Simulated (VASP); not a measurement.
Ta3B2N, 6 atoms in the cell. Symmetry: P6/mmm, No. 191, hexagonal system. The conventional cell has a = 5.729 Å, b = 5.729 Å, c = 3.141 Å, α = 90.00°, β = 90.00°, γ = 120.00°. Ta (site symmetry mmm) has 4 B at 2.28 Å and 4 Ta at 2.86 Å within 3.0 Å. Within 3.0 Å of B (site symmetry -6m2) lie 6 Ta at 2.28 Å. N (site symmetry 6/mmm) has 2 N at 3.14 Å and 12 Ta at 3.27 Å and 6 B at 3.31 Å within 4.1 Å. The cell was generated, and may not be a known phase.

* Program: VASP 6.6.1
* Task: relaxation of cell and atoms
* Functional: PBE
* Potentials or basis: VASP PAW PBE potentials, release 64 (Ta_pv, B, N)
* Cutoff: 600 eV
* k mesh: 12 × 12 × 12
* Occupations: gaussian, width 0.1 eV
* Spin: no spin polarisation
* Dipole correction: no
* Further INCAR settings: ALGO = Normal; EDIFF = 1e-07; IBRION = 2; EDIFFG = -0.01; NSW = 100; ISIF = 3

Potentials or basis: VASP PAW PBE potentials, release 64 (Ta_pv, B, N).

Command:

```sh
$ cat potpaw_PBE.64/Ta_pv/POTCAR potpaw_PBE.64/B/POTCAR potpaw_PBE.64/N/POTCAR > POTCAR
$ mpirun -np 1 vasp_std > vasp.out
```

Hardware: 1 thread of AMD EPYC 7R43 64-Core Processor (Zen 3), with other jobs on the host.

Task: How long does it take, and how much memory?

Result: Wall time 45 min on 1 thread of AMD EPYC 7R43 64-Core Processor (Zen 3), with other jobs on the host, peak memory 0.46 GiB. Counts: scf iterations 49, k points 133, ion steps 5.
